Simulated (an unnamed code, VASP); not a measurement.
SnSe2 in VASP and in the unnamed code

The input INCAR:

```
PREC     = Accurate       # precision mode
ENCUT    = 520            # plane-wave cutoff, eV
EDIFF    = 1E-6           # SCF threshold, eV
ISMEAR   = -1             # smearing method
SIGMA    = 0.02           # smearing width, eV
LREAL    = F              # projectors in reciprocal space
LASPH    = T              # aspherical terms in the spheres
NELM     = 150            # most SCF steps
ALGO     = Normal         # electronic algorithm
ISIF     = 2              # what is computed and relaxed
LWAVE    = F              # write WAVECAR
LCHARG   = F              # write CHGCAR
ISPIN    = 2              # spin polarisation
MAGMOM   = 0.08 0.18 0.18 # initial moments
LORBIT   = 11             # projections on sites
GGA      = PE             # functional
NBANDS   = 24             # bands
```

File KPOINTS:

```
regular mesh
0
Gamma
  4 4 4
```

POSCAR

```
SnSe2
1.0
    0.0000000000      3.4068553702      3.4068553702
    3.4068553702      0.0000000000      3.4068553702
    3.4068553702      3.4068553702      0.0000000000
Sn Se
1 2
Direct
    0.0000000000      0.0000000000      0.0000000000
    0.2500000000      0.2500000000      0.2500000000
    0.7500000000      0.7500000000      0.7500000000
```

Input for the unnamed code:

```yaml
crystal:
  lattice:
    - [0.0, 3.4068553702, 3.4068553702]
    - [3.4068553702, 0.0, 3.4068553702]
    - [3.4068553702, 3.4068553702, 0.0]
  atoms:
    - { symbol: Sn, position: [0.0, 0.0, 0.0] }
    - { symbol: Se, position: [0.25, 0.25, 0.25] }
    - { symbol: Se, position: [0.75, 0.75, 0.75] }
kpoints:
  mp_grid: { grid: [4, 4, 4] }
hamiltonian:
  xc: pbe
scf:
  occupations: { method: fermi_dirac, width: 0.02 }
  n_extra_bands: 4
  max_iter: 52
output:
  forces: true
  stress: true
  eigenvalues: true
magnetization:
  spin_polarized: true
  initial_magnetization: 6.0
```

Alike in both runs: task single point; functional PBE; k mesh 4 × 4 × 4; occupations fermi-dirac, width 0.02 eV; collinear spin.

|  | VASP | unnamed code |
| --- | --- | --- |
| version | VASP 6.6.1 | unnamed code |
| potentials or method | VASP PAW PBE potentials, release 64 (Sn_d, Se) | plane waves |
| plane-wave cutoff (eV) | 520 | 420 |
| valence electrons in the cell | 26 | 46 |

```tsv
	VASP	unnamed code	unnamed code less VASP
gap on the k mesh at the Fermi level (eV)	none	none	-
pressure (GPa)	1.6	1.6	-0.02
net moment per atom (μB)	0.18	0.18	0.000
size of the moment on the site where the two differ most (μB)	0.13	0.16	+0.029
```

Site moments also hang on the region over which each program counts them. A gap of «none» marks a metal or a gap that the smearing closes. VASP's potentials hold 26 valence electrons a cell and the unnamed code's 46, so a difference there can come from the potentials and not from the codes. The unnamed code's warnings: filled band counts differ across k points, moment headroom below auto, seeded moment not kept.

The k mesh is coarse, so the values compare programs but aren't converged.

Time and hardware:

|  | VASP | unnamed code |
| --- | --- | --- |
| wall time | not given | 11 s |
| run on | 1 core | 4 threads |
| processor | AMD EPYC 7R13 (Zen 3) | Intel Xeon at 2.5 GHz (Skylake/Cascade Lake) |
| launch command | `mpirun -np 1 vasp_std > vasp.out` | `dft run input.yaml --threads 4 --pin off --max-ram 3686MiB --backend cpu --events-out ev --progress --plain --runs-dir out` |

Each run was timed once on a shared host, so it is rough. A run may also have computed things that aren't shown. The unnamed code was a development build. These times show the scale of the cost.
